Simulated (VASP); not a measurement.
# BaZrO3 (Pm-3m) in VASP: relaxation of cell and atoms with LDA

Aim: the relaxation of cell and atoms of BaZrO3 with LDA.

Program: VASP 6.6.1. These are calculated values, not measurements. Logs are shortened: lines on timing, memory, paths and dates and some standing lists are left out, and cuts for length are marked.

### 1 The cell of the first run

Symmetry: Pm-3m, No. 221, cubic system. The conventional cell has a = 4.200 Å, b = 4.200 Å, c = 4.200 Å, α = 90.00°, β = 90.00°, γ = 90.00°. Ba (site symmetry m-3m) has 12 O at 2.97 Å and 8 Zr at 3.64 Å within 3.9 Å. Zr (site symmetry m-3m) has 6 O at 2.10 Å within 2.8 Å. O (site symmetry 4/mmm) has 2 Zr at 2.10 Å within 2.8 Å.

### 2 Relaxation of cell and atoms, LDA

File INCAR:

```
SYSTEM = BaZrO3
PREC = Accurate
ENCUT = 600
EDIFF = 1E-7
ISMEAR = 0
SIGMA = 0.02
LREAL = .False.
LASPH = .True.
NELM = 120
ALGO = Normal
ISIF = 3
LWAVE = .False.
LCHARG = .False.
IBRION = 2
NSW = 100
EDIFFG = -0.002
GGA_COMPAT = .False.
NELMIN = 4
```

File KPOINTS:

```
regular mesh
0
Gamma
  6 6 6
  0 0 0
```

File POSCAR:

```
BaZrO3
1.0
    4.2000000000      0.0000000000      0.0000000000
    0.0000000000      4.2000000000      0.0000000000
    0.0000000000      0.0000000000      4.2000000000
Ba Zr O
1 1 3
Direct
    0.0000000000      0.0000000000      0.0000000000
    0.5000000000      0.5000000000      0.5000000000
    0.5000000000      0.5000000000      0.0000000000
    0.0000000000      0.5000000000      0.5000000000
    0.5000000000      0.0000000000      0.5000000000
```

Potentials or basis: VASP PAW LDA potentials, release 64 (Ba_sv, Zr_sv, O).

Started as:

```sh
$ cat potpaw_LDA.64/Ba_sv/POTCAR potpaw_LDA.64/Zr_sv/POTCAR potpaw_LDA.64/O/POTCAR > POTCAR
$ mpirun -np 1 vasp_std > vasp.out
```

OUTCAR:

```text
SYSTEM = BaZrO3
   PREC = Accurate
   ENCUT = 600
   EDIFF = 1E-7
   ISMEAR = 0
   LREAL = .False.
   LASPH = .True.
   NELM = 120
   ISIF = 3
   IBRION = 2
   NSW = 100
   EDIFFG = -0.002
   NELMIN = 4

 ion  position               nearest neighbor table
   1  0.000  0.000  0.000-   3 2.97   4 2.97   5 2.97   4 2.97   5 2.97   3 2.97   4 2.97   4 2.97
                             3 2.97   5 2.97   5 2.97   3 2.97   2 3.64   2 3.64   2 3.64   2 3.64
   2  0.500  0.500  0.500-   3 2.10   4 2.10   5 2.10   3 2.10   5 2.10   4 2.10   1 3.64   1 3.64
                             1 3.64   1 3.64   1 3.64   1 3.64   1 3.64   1 3.64
   3  0.500  0.500  0.000-   2 2.10   2 2.10   1 2.97   1 2.97   1 2.97   1 2.97
   4  0.000  0.500  0.500-   2 2.10   2 2.10   1 2.97   1 2.97   1 2.97   1 2.97
   5  0.500  0.000  0.500-   2 2.10   2 2.10   1 2.97   1 2.97   1 2.97   1 2.97

  LATTYP: Found a simple cubic cell.
 ALAT       =     4.2000000000

  Lattice vectors:

 A1 = (   4.2000000000,   0.0000000000,   0.0000000000)
 A2 = (   0.0000000000,   4.2000000000,   0.0000000000)
 A3 = (   0.0000000000,   0.0000000000,   4.2000000000)

Analysis of symmetry for initial positions (statically):
=====================================================================
 Subroutine PRICEL returns:
 Original cell was already a primitive cell.

 Routine SETGRP: Setting up the symmetry group for a
 simple cubic supercell.

 Subroutine GETGRP returns: Found 48 space group operations
 (whereof 48 operations were pure point group operations)
 out of a pool of 48 trial point group operations.

The static configuration has the point symmetry O_h .

Analysis of symmetry for dynamics (positions and initial velocities):
=====================================================================
 Subroutine PRICEL returns:
 Original cell was already a primitive cell.

 Routine SETGRP: Setting up the symmetry group for a
 simple cubic supercell.

 Subroutine GETGRP returns: Found 48 space group operations
 (whereof 48 operations were pure point group operations)
 out of a pool of 48 trial point group operations.

The dynamic configuration has the point symmetry O_h .

 Subroutine INISYM returns: Found 48 space group operations
 (whereof 48 operations are pure point group operations),
 and found     1 'primitive' translations

----------------------------------------------------------------------------------------

                                     Primitive cell

  volume of cell :      74.0880

  direct lattice vectors                    reciprocal lattice vectors
     4.200000000  0.000000000  0.000000000     0.238095238  0.000000000  0.000000000
     0.000000000  4.200000000  0.000000000     0.000000000  0.238095238  0.000000000
     0.000000000  0.000000000  4.200000000     0.000000000  0.000000000  0.238095238

  length of vectors
     4.200000000  4.200000000  4.200000000     0.238095238  0.238095238  0.238095238

  position of ions in fractional coordinates (direct lattice)
     0.000000000  0.000000000  0.000000000
     0.500000000  0.500000000  0.500000000
     0.500000000  0.500000000  0.000000000
     0.000000000  0.500000000  0.500000000
     0.500000000  0.000000000  0.500000000

  ion indices of the primitive-cell ions
   primitive index   ion index
                 1           1
                 2           2
                 3           3
                 4           4
                 5           5

----------------------------------------------------------------------------------------

 KPOINTS: regular mesh

Automatic generation of k-mesh.
 Grid dimensions read from file:
 generate k-points for:    6    6    6

 Generating k-lattice:

  Cartesian coordinates                     Fractional coordinates (reciprocal lattice)
     0.039682540  0.000000000  0.000000000     0.166666667  0.000000000  0.000000000
     0.000000000  0.039682540  0.000000000     0.000000000  0.166666667  0.000000000
     0.000000000  0.000000000  0.039682540     0.000000000  0.000000000  0.166666667

  Length of vectors
     0.039682540  0.039682540  0.039682540

  Shift w.r.t. Gamma in fractional coordinates (k-lattice)
     0.000000000  0.000000000  0.000000000

 Subroutine IBZKPT returns following result:
 ===========================================

 Found     20 irreducible k-points:

 Following reciprocal coordinates:
            Coordinates               Weight
  0.000000  0.000000  0.000000      1.000000
  0.166667  0.000000  0.000000      6.000000
  0.333333  0.000000  0.000000      6.000000
  0.500000  0.000000  0.000000      3.000000
  0.166667  0.166667  0.000000     12.000000
  0.333333  0.166667  0.000000     24.000000
[... 12 lines left out ...]
  0.500000  0.500000  0.333333      6.000000
  0.500000  0.500000  0.500000      1.000000
   k-points           NKPTS =     20   k-points in BZ     NKDIM =     20   number of bands    NBANDS=     24
   number of dos      NEDOS =    301   number of ions     NIONS =      5
   total plane-waves  NPLWV =  46656
   dimension x,y,z NGX =    36 NGY =   36 NGZ =   36
   dimension x,y,z NGXF=    72 NGYF=   72 NGZF=   72
   ions per type =               1   1   3
   NGX,Y,Z   is equivalent  to a cutoff of  14.25, 14.25, 14.25 a.u.
   NGXF,Y,Z  is equivalent  to a cutoff of  28.50, 28.50, 28.50 a.u.
 SYSTEM =  BaZrO3
   PREC   = accura    normal or accurate (medium, high low for compatibility)
   ISTART =      0    job   : 0-new  1-cont  2-samecut
   ICHARG =      2    charge: 1-file 2-atom 10-const
   ISPIN  =      1    spin polarized calculation?
   LNONCOLLINEAR =      F non collinear calculations
   LSORBIT =      F    spin-orbit coupling
   LASPH  =      T    aspherical Exc in radial PAW
   ENCUT  =  600.0 eV  44.10 Ry    6.64 a.u.   8.39  8.39  8.39*2*pi/ulx,y,z
   NELM   =    120;   NELMIN=  4; NELMDL= -5     # of ELM steps
   EDIFF  = 0.1E-06   stopping-criterion for ELM
   LREAL  =      F    real-space projection
   EDIFFG = -.2E-02   stopping-criterion for IOM
   NSW    =    100    number of steps for IOM
   IBRION =      2    ionic relax: 0-MD 1-quasi-New 2-CG
   NFREE  =      1    steps in history (QN), initial steepest desc. (CG)
   ISIF   =      3    stress and relaxation
   ISYM   =      2    0-nonsym 1-usesym 2-fastsym
   POTIM  = 0.5000    time-step for ionic-motion
   TEBEG  =    0.0;   TEEND  =   0.0 temperature during run
   PSTRESS=    0.0 pullay stress
   NELECT =      40.0000    total number of electrons
   NUPDOWN=      -1.0000    fix difference up-down
   EMIN   =  10.00;   EMAX   =-10.00  energy-range for DOS
   EFERMI =   0.00;   METHOD = LEGACY
   ISMEAR =     0;   SIGMA  =   0.02  broadening in eV -4-tet -1-fermi 0-gaus
   EFERMI_NEDOS =   21; number of points for ismear=-14 and -15
   IALGO  =     38    algorithm
   IMIX   =      4    mixing-type and parameters
     AMIX     =   0.40;   BMIX     =  1.00
     AMIX_MAG =   1.60;   BMIX_MAG =  1.00
  volume/ion in A,a.u.               =      14.82        99.99
  Fermi-wavevector in a.u.,A,eV,Ry     =   1.333047  2.519094 24.177756  1.777015
  Thomas-Fermi vector in A             =   2.461935
   LORBIT       =      0    0 simple, 1 ext, 2 COOP (PROOUT), +10 PAW based schemes
   GGA     = CA    functional components
   LHFCALC =     F    Hartree Fock is set to
   AEXX    =    0.0000 exact exchange contribution
   IVDW    =     0    specifies the selected vdW correction
   LEPSILON=     F    determine dielectric tensor
   LRPA    =     F    only Hartree local field effects (RPA)
 conjugate gradient relaxation of ions
 non-spin polarized calculation
 Gauss-broadening in eV      SIGMA  =   0.02
  energy-cutoff  :      600.00
  volume of cell :       74.09
 maximum number of plane-waves:      2517
 NGX is ok and might be reduce to    36
   NGX = 17   NGY = 17   NGZ = 17

--------------------------------------- Ionic step        1  -------------------------------------------

 number of electron      40.0000014 magnetization

 Free energy of the ion-electron system (eV)
  ---------------------------------------------------
  ext. energy  EPLUGINS =         0.00000000
  ---------------------------------------------------
  free energy    TOTEN  =       -45.71762019 eV

  energy without entropy =      -45.71762019  energy(sigma->0) =      -45.71762019

------------------------ aborting loop because EDIFF is reached ----------------------------------------

  FORCE on cell =-STRESS in cart. coord.  units (eV):
  Direction    XX          YY          ZZ          XY          YZ          ZX
  --------------------------------------------------------------------------------------
  -------------------------------------------------------------------------------------
  Total       -2.2927080     -2.2927080     -2.2927080     -0.0000000     -0.0000000      0.0000000
  in kB      -49.5805639    -49.5805639    -49.5805639     -0.0000000     -0.0000000      0.0000000
  external PRESSURE =     -49.5805639 kB  Pullay stress =       0.0000000 kB

 VOLUME and BASIS-vectors are now :
 -----------------------------------------------------------------------------
  energy-cutoff  :      600.00
  volume of cell :       74.09
      direct lattice vectors                 reciprocal lattice vectors
     4.200000000  0.000000000  0.000000000     0.238095238  0.000000000  0.000000000
     0.000000000  4.200000000  0.000000000     0.000000000  0.238095238  0.000000000
     0.000000000  0.000000000  4.200000000     0.000000000  0.000000000  0.238095238

 POSITION                                       TOTAL-FORCE (eV/Angst)
 -----------------------------------------------------------------------------------
      0.00000      0.00000      0.00000         0.000000      0.000000      0.000000
      2.10000      2.10000      2.10000         0.000000      0.000000      0.000000
      2.10000      2.10000      0.00000         0.000000      0.000000      0.000000
      0.00000      2.10000      2.10000         0.000000      0.000000      0.000000
      2.10000      0.00000      2.10000         0.000000      0.000000      0.000000
 -----------------------------------------------------------------------------------
    total drift:                                0.000000      0.000000      0.000000

  FREE ENERGIE OF THE ION-ELECTRON SYSTEM (eV)
  ---------------------------------------------------
  free  energy   TOTEN  =       -45.7176201915 eV
[... 143 lines left out ...]
 POSITION                                       TOTAL-FORCE (eV/Angst)
 -----------------------------------------------------------------------------------
      0.00000      0.00000      4.15813         0.000000     -0.000000      0.000000
      2.07907      2.07907      2.07907         0.000000      0.000000      0.000000
      2.07907      2.07907      4.15813        -0.000000      0.000000      0.000000
      4.15813      2.07907      2.07907         0.000000      0.000000      0.000000
      2.07907      4.15813      2.07907         0.000000      0.000000      0.000000
 -----------------------------------------------------------------------------------
    total drift:                                0.000000      0.000000      0.000000

  FREE ENERGIE OF THE ION-ELECTRON SYSTEM (eV)
  ---------------------------------------------------
  free  energy   TOTEN  =       -45.7528097198 eV

  energy  without entropy=      -45.7528097198  energy(sigma->0) =      -45.75280972

--------------------------------------- Ionic step        6  -------------------------------------------

 number of electron      39.9999994 magnetization

 Free energy of the ion-electron system (eV)
  ---------------------------------------------------
  ext. energy  EPLUGINS =         0.00000000
  ---------------------------------------------------
  free energy    TOTEN  =       -45.75281359 eV

  energy without entropy =      -45.75281359  energy(sigma->0) =      -45.75281359

 E-fermi :   3.8744     XC(G=0): -11.3571

 val. band max:        3.6457622840   @ k =   0.5000   0.5000   0.5000
 cond. band min:       6.7647514115   @ k =   0.0000   0.0000   0.0000
 fundamental gap:      3.1189891276
 Fermi energy:         3.8744428182

 k-point     1 :       0.0000    0.0000    0.0000
  band No.  band energies     occupation
      1     -42.8666      2.00000
      2     -21.4172      2.00000
      3     -21.2402      2.00000
      4     -21.2402      2.00000
      5     -21.2402      2.00000
      6     -12.4516      2.00000
[... 16 lines left out ...]
     23       6.7648      0.00000
     24       8.1900      0.00000

 k-point     2 :       0.1667    0.0000    0.0000
  band No.  band energies     occupation
      1     -42.8656      2.00000
      2     -21.4977      2.00000
      3     -21.2381      2.00000
      4     -21.2381      2.00000
      5     -21.2128      2.00000
      6     -12.4700      2.00000
[... 515 lines left out ...]
 VOLUME and BASIS-vectors are now :
 -----------------------------------------------------------------------------
  energy-cutoff  :      600.00
  volume of cell :       71.87
      direct lattice vectors                 reciprocal lattice vectors
     4.157704368  0.000000000 -0.000000000     0.240517341  0.000000000 -0.000000000
    -0.000000000  4.157704368  0.000000000    -0.000000000  0.240517341 -0.000000000
     0.000000000  0.000000000  4.157704368     0.000000000 -0.000000000  0.240517341

 POSITION                                       TOTAL-FORCE (eV/Angst)
 -----------------------------------------------------------------------------------
      0.00000      0.00000     -0.00000         0.000000     -0.000000      0.000000
      2.07885      2.07885      2.07885        -0.000000      0.000000      0.000000
      2.07885      2.07885      0.00000         0.000000     -0.000000      0.000000
     -0.00000      2.07885      2.07885        -0.000000      0.000000      0.000000
      2.07885      0.00000      2.07885         0.000000      0.000000      0.000000
 -----------------------------------------------------------------------------------
    total drift:                                0.000000      0.000000      0.000000

  FREE ENERGIE OF THE ION-ELECTRON SYSTEM (eV)
  ---------------------------------------------------
  free  energy   TOTEN  =       -45.7528135870 eV

  energy  without entropy=      -45.7528135870  energy(sigma->0) =      -45.75281359

 reached required accuracy - stopping structural energy minimisation
```

Wall time 3.5 min (1 thread of Intel Xeon 8481C, shared host); peak memory 0.21 GiB.

Results:

| Item | Value |
| --- | --- |
| Free energy | -45.7528 eV |
| Relaxed volume | 14.37 Å³/atom |
| Relaxed cell | a = 4.158 Å, b = 4.158 Å, c = 4.158 Å, α = 90.00°, β = 90.00°, γ = 90.00° |
| Space group after relaxing (to 0.1 Å) | Pm-3m (No. 221) |
| Energy gained by relaxing | 7.0 meV/atom |
| Ionic steps | 6 |
| Pressure after relaxing | 0.0 GPa |
| Band gap on the k mesh | 3.12 eV (least direct gap 3.31 eV) |

Step by step:
```csv
step,energy change (eV),largest force (eV/Å),pressure (GPa),volume (Å³)
1,0.0000,0.0000,-4.96,74.09
2,0.0192,0.0000,6.95,69.28
3,-0.0352,0.0000,-0.05,71.89
4,-0.0352,0.0000,0.06,71.85
5,-0.0352,0.0000,-0.05,71.89
6,-0.0352,0.0000,0.00,71.87
```

Final structure:
```
CELL_PARAMETERS angstrom
4.15770 0.00000 0.00000
0.00000 4.15770 0.00000
0.00000 0.00000 4.15770
ATOMIC_POSITIONS crystal
Ba 0.00000 0.00000 0.00000
Zr 0.50000 0.50000 0.50000
O 0.50000 0.50000 0.00000
O 0.00000 0.50000 0.50000
O 0.50000 0.00000 0.50000
```

Caveat: spin-orbit coupling is left out, which moves the levels of the heavy elements.
